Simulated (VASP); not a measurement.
Input of a VASP 6.6.1 run:

The input POSCAR:

```
BN
1.0
    2.4884354741      0.0000000000      0.0000000000
   -1.2442177370      2.1550483362      0.0000000000
    0.0000000000      0.0000000000      6.8927357211
B N
2 2
Direct
    0.3333333333      0.6666666667      0.2500000000
    0.6666666667      0.3333333333      0.7500000000
    0.3333333333      0.6666666667      0.7500000000
    0.6666666667      0.3333333333      0.2500000000
```

The input INCAR.step1:

```
PREC = Accurate ; ENCUT = 660
ISMEAR = 0 ; SIGMA = 0.01
LREAL = False ; LASPH = True
NELM = 120 ; NBANDS = 16
GGA = PE ; ALGO = Normal
EDIFF = 1E-5 ; LWAVE = True
LCHARG = False ; GGA_COMPAT = False
```

INCAR.step2

```
PREC = Accurate ; ENCUT = 660
EDIFF = 1E-6 ; ISMEAR = 0
SIGMA = 0.01 ; LREAL = False
LASPH = True ; NELM = 120
ALGO = Normal ; ISIF = 2
LWAVE = False ; LCHARG = True
METAGGA = R2SCAN ; LMIXTAU = True
LELF = True ; LVHAR = True
NBANDS = 16 ; ISTART = 1
GGA_COMPAT = False
```

File KPOINTS:

```
Automatic mesh
0
Gamma
  10 10 4
```

Potentials or basis: VASP PAW PBE potentials, release 64 (B, N).

Launch:

```sh
$ cat potpaw_PBE.64/B/POTCAR potpaw_PBE.64/N/POTCAR > POTCAR
$ cp INCAR.step1 INCAR
$ mpirun -np 1 vasp_std > vasp.out
$ cp INCAR.step2 INCAR
$ mpirun -np 1 vasp_std > vasp.out
```

Estimate the pressure.

4.1 GPa.

Predict the band gap on the k mesh.

4.94 eV (least direct gap 5.46 eV).

Stress tensor (GPa, compression positive):
```
 6.19  0.00  0.00
 0.00  6.19  0.00
 0.00  0.00 -0.19
```

Caveat: the cell differs from its parent crystal (in-plane strain -0.005); the stress differs along the axes, from -0 to 6 GPa; the PAW data sets were made with another functional, which shifts forces and pressure a little. A k mesh can miss the band edges.

Run time: the r2SCAN single point behind this (4 atoms in its input) needed 2.5 min (wall time) on one MPI rank of Intel Xeon 8481C. The host was shared, so the time is rough.
